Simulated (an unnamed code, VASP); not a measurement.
## GaN: VASP beside the unnamed code

INCAR

```
SYSTEM = GaN
ALGO = Normal
DIPOL = 0.5 0.5 0.648
EDIFF = 1E-6
ENCUT = 520
GGA = PS
GGA_COMPAT = .False.
IDIPOL = 3
ISIF = 2
ISMEAR = 0
IVDW = 13
LASPH = .True.
LCHARG = .False.
LDIPOL = .True.
LREAL = .False.
LWAVE = .False.
NBANDS = 16
NELM = 120
NELMDL = -8
PREC = Accurate
SIGMA = 0.04
```

The input KPOINTS:

```
k-points
0
Gamma
  12 12 1
  0 0 0
```

POSCAR

```
GaN
1.0
    3.2137710418      0.0000000000      0.0000000000
   -1.6068855209      2.7832073642      0.0000000000
    0.0000000000      0.0000000000     21.5600000000
Ga N
1 1
Direct
    0.0000000000      0.0000000000      0.6477791884
    0.3333333333      0.6666666667      0.6490715025
```

Input for the unnamed code:

```yaml
crystal:
  lattice:
    - [3.2137711553, 0.0, 0.0]
    - [-1.6068855777, 2.7832074624, 0.0]
    - [0.0, 0.0, 21.56]
  atoms:
    - { symbol: Ga, position: [0.0, 0.0, 0.6477791866] }
    - { symbol: "N", position: [0.3333333333, 0.6666666667, 0.6490714994] }
basis:
  ecutwfc: 420
kpoints:
  mp_grid: { grid: [12, 12, 1] }
hamiltonian:
  xc: pbesol
  dispersion: d4
  pseudopotentials: { kind: paw, paw: { folder: soft_1 } }
scf:
  occupations: { method: gaussian, width: 0.04 }
  n_extra_bands: 6
  max_iter: 160
output:
  forces: true
  eigenvalues: true
  write_density: true
  write_potential: true
  elf: true
  volumetric_format: npy
efield:
  axis: 3
  dipole_correction: true
```

Alike in both runs: task single point; functional PBEsol; dispersion D4; k mesh 12 × 12 × 1; occupations gaussian, width 0.04 eV; no spin polarisation.

```csv
,VASP,unnamed code
version,VASP 6.6.1,unnamed code
potentials or method,"VASP PAW PBE potentials, release 64 (Ga_d, N), cutoff 520 eV","scalar-relativistic, plane waves, PAW"
valence electrons in the cell,18,18
```

|  | VASP | unnamed code | unnamed code less VASP |
| --- | --- | --- | --- |
| gap on the k mesh at the Fermi level (eV) | 2.16 | 2.15 | -0.006 |
| least direct gap on the mesh (eV) | 2.48 | 2.47 | -0.013 |
| rms of the force components (eV/Å) | 0.064 | 0.063 | -0.0013 |

VASP's potentials were made for PBE, not for PBEsol, and the unnamed code warns of the same on its side. Atom by atom the forces differ by 0.001 eV/Å (rms over components). The unnamed code's warnings: xc potential rough in thin density.

Cost of the runs:

|  | VASP | unnamed code |
| --- | --- | --- |
| wall time | not given | 2.7 s |
| run on | 1 core | 2 threads |
| processor | Intel Xeon 6975P-C | Intel Xeon Platinum 8488C (Sapphire Rapids) |
| launch command | `mpirun -np 1 vasp_std > vasp.out` | `dft run input.yaml --threads 2 --pin off --max-ram 5120MiB --backend cpu --events-out ev --progress --plain --runs-dir out` |

Each run was timed once on a shared host, so it is rough. A run may also have computed things that aren't shown. The unnamed code was a development build.
